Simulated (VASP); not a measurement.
TiAs3, 8 atoms in the cell. It takes space group P6_3/mmc (No. 194, hexagonal). Conventional cell: a = 5.863 Å, b = 5.863 Å, c = 4.945 Å, α = 90.00°, β = 90.00°, γ = 120.00°. Ti (site symmetry -6m2) has 12 As at 2.90 to 2.94 Å within 3.8 Å. Within 3.5 Å of As (site symmetry mm2) lie 8 As at 2.63 to 3.24 Å and 4 Ti at 2.90 to 2.94 Å. 

- Program: VASP 6.6.1
- Task: single point
- Functional: PBE
- Potentials or basis: VASP PAW PBE potentials, release 64 (Ti_sv, As)
- Cutoff: 500 eV
- k mesh: 6 × 6 × 8
- Occupations: gaussian, width 0.1 eV
- Spin: no spin polarisation
- Dipole correction: no
- Further INCAR settings: ALGO = Normal; EDIFF = 1e-06; NBANDS = 37

Potentials or basis: VASP PAW PBE potentials, release 64 (Ti_sv, As).

Run with:

```console
$ cat potpaw_PBE.64/Ti_sv/POTCAR potpaw_PBE.64/As/POTCAR > POTCAR
$ mpirun -np 1 vasp_std > vasp.out
```

Hardware: 1 thread of Intel Xeon 8481C, on a shared host.

**Question.** Estimate the wall time of this run.

**Answer.** It took 3.5 min on 1 thread of Intel Xeon 8481C, on a shared host, peak memory 0.35 GiB. Counts: scf iterations 16, k points 35.
